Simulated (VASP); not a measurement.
Input of a VASP 6.6.1 run:

The input INCAR:

```
SYSTEM = W
PREC     = Accurate       ! precision mode
ENCUT    = 500            ! plane-wave cutoff, eV
EDIFF    = 1E-6           ! SCF threshold, eV
ISMEAR   = -1             ! smearing method
SIGMA    = 0.1            ! smearing width, eV
LREAL    = .False.        ! projectors in reciprocal space
LASPH    = .True.         ! aspherical terms in the spheres
NELM     = 120            ! most SCF steps
ALGO     = Normal         ! electronic algorithm
ISIF     = 2              ! what is computed and relaxed
LWAVE    = .False.        ! write WAVECAR
LCHARG   = .False.        ! write CHGCAR
GGA      = PE             ! functional
NBANDS   = 21             ! bands
GGA_COMPAT= .False.
```

KPOINTS

```
regular mesh
0
Gamma
  12 12 12
  0 0 0
```

POSCAR

```
W
1.0
    0.0000000000      2.5257876844      2.5257876844
    2.5257876844      0.0000000000      2.5257876844
    2.5257876844      2.5257876844      0.0000000000
W
2
Direct
   -0.1250000000     -0.1250000000     -0.1250000000
    0.1250000000      0.1250000000      0.1250000000
```

Potentials or basis: VASP PAW PBE potentials, release 64 (W_sv).

Run with:

```sh
$ cat potpaw_PBE.64/W_sv/POTCAR > POTCAR
$ mpirun -np 1 vasp_std > vasp.out
```

Question: Estimate the band gap on the k mesh.

Answer: Zero (bands 14 and 15 overlap by 1.07 eV).

Question: What does it give for the pressure?

Answer: 126.0 GPa.

Caveat: the cell stands under pressure; spin-orbit coupling is left out, which moves the levels of the heavy elements.

Cost: the PBE single point behind this (2 atoms in its input) needed 43 s on one MPI rank of Intel Xeon 8481C. The host was shared with other jobs.
